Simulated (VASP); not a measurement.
Write the native input for VASP 6.6.1 that does the following.

```
Task                   : single point
Functional             : revPBE
Potentials or basis    : VASP PAW PBE potentials, release 64 (Na_pv, Zn, Rh_pv)
Cutoff                 : 500 eV
k mesh                 : 6 × 6 × 6
Occupations            : fermi-dirac, width 0.0884 eV
Spin                   : no spin polarisation
Dipole correction      : no
Further INCAR settings : ALGO = Normal; EDIFF = 1e-06; NBANDS = 31
```

The structure of NaZn2Rh lies in POSCAR:

```
NaZn2Rh
1.0
    3.4171200000      0.0000000000      0.0000000000
   -1.7085600000      2.9593160000      0.0000000000
    0.0000000000     -1.9728730000      5.7106430000
Na Zn Rh
1 2 1
Direct
    0.0000000000      0.0000000000      0.0000000000
    0.2340000000      0.4680000000      0.7020000000
    0.7660000000      0.5320000000      0.2980000000
    0.5000000000      0.0000000000      0.5000000000
```

One way to write it, as run:

INCAR

```
ALGO = Normal ; EDIFF = 1E-6
ENCUT = 500 ; GGA = RE
GGA_COMPAT = F ; ISIF = 2
ISMEAR = -1 ; LASPH = T
LCHARG = F ; LREAL = F
LWAVE = F ; NBANDS = 31
NELM = 120 ; PREC = Accurate
SIGMA = 0.0884
```

KPOINTS

```
k-points
0
Gamma
  6 6 6
```

Potentials or basis: VASP PAW PBE potentials, release 64 (Na_pv, Zn, Rh_pv).

The run is started by

```sh
$ cat potpaw_PBE.64/Na_pv/POTCAR potpaw_PBE.64/Zn/POTCAR potpaw_PBE.64/Rh_pv/POTCAR > POTCAR
$ mpirun -np 1 vasp_std > vasp.out
```

It gave:

- Pressure: 40.8 GPa
- Largest force: 1.868 eV/Å
- Band gap on the k mesh: zero (bands 23 and 24 overlap by 0.31 eV)

Caveat: the stress differs along the axes, from 35 to 44 GPa; the PAW data sets were made with another functional, which shifts forces and pressure a little.

It took 73 s on 1 thread of Intel(R) Xeon(R) Processor (Emerald Rapids), with other jobs on the host, peak memory 0.21 GiB.
